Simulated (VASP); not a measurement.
Set up this calculation in VASP 6.6.1, as the native input.

* Task: single point
* Functional: PBE
* Dispersion: D3(BJ)
* Potentials or basis: VASP PAW PBE potentials, release 64 (O, H)
* Cutoff: 520 eV
* k mesh: 3 × 3 × 1
* Occupations: gaussian, width 0.05 eV
* Spin: no spin polarisation
* Dipole correction: yes
* Further INCAR settings: ALGO = Normal; EDIFF = 1e-06; NBANDS = 11

The structure of OH2 lies in POSCAR:

```
H2O
1.0
    6.5094894540      0.0000000000      0.0000000000
    0.0000000000      5.2564237872      0.0000000000
    0.0000000000      0.0000000000     25.1831471050
O H
1 2
Direct
    0.2429214934      0.4160741275      0.6574726343
    0.1094772058      0.4408317216      0.6739582044
    0.2397789711      0.2401164861      0.6413583497
```

The input as run:

INCAR

```
PREC     = Accurate       # precision mode
ENCUT    = 520            # plane-wave cutoff, eV
EDIFF    = 1E-6           # SCF threshold, eV
ISMEAR   = 0              # smearing method
SIGMA    = 0.05           # smearing width, eV
LREAL    = F              # projectors in reciprocal space
LASPH    = T              # aspherical terms in the spheres
NELM     = 60             # most SCF steps
ALGO     = Normal         # electronic algorithm
ISIF     = 2              # what is computed and relaxed
LWAVE    = F              # write WAVECAR
LCHARG   = F              # write CHGCAR
LDIPOL   = T            
IDIPOL   = 3            
DIPOL    = 0.5 0.5 0.658
GGA      = PE             # functional
IVDW     = 12             # dispersion correction
NBANDS   = 11             # bands
```

KPOINTS

```
Automatic mesh
0
Gamma
  3 3 1
```

Potentials or basis: VASP PAW PBE potentials, release 64 (O, H).

Launch:

```console
$ cat potpaw_PBE.64/O/POTCAR potpaw_PBE.64/H/POTCAR > POTCAR
$ mpirun -np 1 vasp_std > vasp.out
```

Results of the run:

```json
{"Largest force": "1.690 eV/Å", "Gap between the frontier levels": "5.59 eV", "Dispersion energy per atom": "-0.004 eV"}
```

It took 95 s on 1 thread of Intel(R) Xeon(R) Platinum 8259CL CPU @ 2.50GHz (Skylake/Cascade Lake) (shared host), peak memory 0.73 GiB.
